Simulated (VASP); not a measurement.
# LiAl3O: single point with PBE

LiAl3O:

```
Li Al O
1.0
     2.89300    0.00000    0.00000
    -1.44650    2.50541    0.00000
     0.00000    0.00000    9.28891
Li Al O
1 3 1
Direct
  0.66667 0.33333 0.25199
  0.00000 0.00000 0.99260
  0.00000 0.00000 0.50641
  0.33333 0.66667 0.74980
  0.33333 0.66667 0.10820
```

```yaml
Program: VASP 6.6.1
Task: single point
Functional: PBE
Potentials_or_basis: VASP PAW PBE potentials, release 64 (Li_sv, Al, O)
Cutoff: 750 eV
k_mesh: 6 × 6 × 2
Occupations: gaussian, width 0.1 eV
Spin: no spin polarisation
```

```yaml
Pressure: -0.1 GPa
Largest_force: 0.064 eV/Å
Band_gap_on_the_k_mesh: zero (bands 9 and 10 overlap by 1.96 eV)
```

Forces on the atoms (eV/Å):
```
Li   0.000  0.000 -0.039
Al   0.000  0.000 -0.056
Al   0.000  0.000  0.064
Al   0.000  0.000 -0.032
O    0.000  0.000  0.063
```

Stress tensor (GPa, compression positive):
```
-0.01  0.00  0.00
 0.00 -0.01  0.00
 0.00  0.00 -0.43
```

Levels at points of the mesh, in eV from the Fermi level:
```csv
k point,band 6,band 7,band 8,band 9,band 10,band 11,band 12,band 13
"(0.00, 0.00, 0.00)",-4.60,-4.60,-4.46,0.15,1.91,5.70,8.42,10.27
"(0.50, 0.00, 0.00)",-4.53,-4.25,-2.38,-1.96,0.27,0.67,3.39,4.76
"(0.00, 0.00, 0.50)",-4.60,-4.60,-3.59,-0.97,2.98,4.89,9.91,10.32
"(0.50, 0.00, 0.50)",-4.53,-4.15,-2.37,-2.20,0.07,1.19,3.51,4.36
```

It took 29 s on 1 thread of Intel Xeon 8481C, on a shared host, peak memory 0.24 GiB.

Caveat: the k points lie up to 0.42 Å⁻¹ apart, too coarse for converged energies and pressures of a metal.
